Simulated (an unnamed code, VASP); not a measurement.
# CdTe: VASP beside the unnamed code

```
Cd Te
1.0
     4.65505   -0.05404    0.50192
    -0.09156    6.43219    1.54164
    -0.50040   -1.09128    4.52338
Cd Te
2 2
Direct
  0.87496 0.29957 0.58721
  0.37504 0.79958 0.08734
  0.87505 0.04952 0.08719
  0.37495 0.54951 0.58736
```

Alike in both runs: functional PBE; k mesh 8 × 6 × 8; occupations gaussian, width 0.02 eV; no spin polarisation.

The unnamed code relaxed the structure, and its values are those at the end. VASP's run is a single point on that final structure, the one shown.

|  | VASP | unnamed code |
| --- | --- | --- |
| version | VASP 6.6.1 | unnamed code |
| potentials or method | VASP PAW PBE potentials, release 64 (Cd, Te), cutoff 520 eV | scalar-relativistic, plane waves, PAW |
| valence electrons in the cell | 36 | 72 |

|  | VASP | unnamed code | unnamed code less VASP |
| --- | --- | --- | --- |
| gap on the k mesh at the Fermi level (eV) | 0.58 | 0.58 | +0.003 |
| least direct gap on the mesh (eV) | 0.58 | 0.58 | +0.003 |
| pressure (GPa) | 0.1 | 0.0 | -0.10 |

The functional is the same, so the differences come from potentials, cutoffs and numerics. VASP's potentials hold 36 valence electrons a cell and the unnamed code's 72, so a difference there can come from the potentials and not from the codes.

Spin-orbit coupling is off throughout.

Cost of the runs:

|  | VASP | unnamed code |
| --- | --- | --- |
| wall time | not given | 5.8 min |
| run on | 1 core | 1 thread |
| processor | Intel Xeon Platinum 8488C (Sapphire Rapids) | Arm Neoverse V2 |
| launch command | `mpirun -np 1 vasp_std > vasp.out` | `dft run input.yaml --threads 1 --pin off --max-ram 2560MiB --backend cpu --events-out ev --progress --plain --runs-dir out` |

Each time is that of a single run on a host shared with other jobs, which can slow it. The unnamed code's time covers its whole relaxation, of 4 steps. The unnamed code was a development build.
